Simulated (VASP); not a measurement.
Input of a VASP 6.6.1 run:

The input INCAR:

```
SYSTEM = BP
ALGO     = Normal         ! electronic algorithm
EDIFF    = 1E-6           ! SCF threshold, eV
ENCUT    = 520            ! plane-wave cutoff, eV
GGA      = PE             ! functional
ISIF     = 2              ! what is computed and relaxed
ISMEAR   = 0              ! smearing method
LASPH    = .True.         ! aspherical terms in the spheres
LCHARG   = .False.        ! write CHGCAR
LREAL    = .False.        ! projectors in reciprocal space
LWAVE    = .False.        ! write WAVECAR
NBANDS   = 11             ! bands
NELM     = 80             ! most SCF steps
PREC     = Accurate       ! precision mode
SIGMA    = 0.01           ! smearing width, eV
```

Contents of KPOINTS:

```
k-points
0
Gamma
  12 12 12
  0 0 0
```

POSCAR

```
BP
1.0
    0.0000000000      2.2683156689      2.2683156689
    2.2683156689      0.0000000000      2.2683156689
    2.2683156689      2.2683156689      0.0000000000
B P
1 1
Direct
    0.0000000000      0.0000000000      0.0000000000
    0.2500000000      0.2500000000      0.2500000000
```

Potentials or basis: VASP PAW PBE potentials, release 64 (B, P).

The run is started by

```console
$ cat potpaw_PBE.64/B/POTCAR potpaw_PBE.64/P/POTCAR > POTCAR
$ mpirun -np 1 vasp_std > vasp.out
```

Q: Estimate the band gap on the k mesh.

A: 1.23 eV, indirect (least direct gap 3.40 eV).

Q: Estimate the pressure.

A: 1.0 GPa.

A k mesh can miss the band edges.

The PBE single point behind this (2 atoms in its input) took 9 s of wall time on one MPI rank of Intel Xeon 8259CL. The host was shared with other jobs.
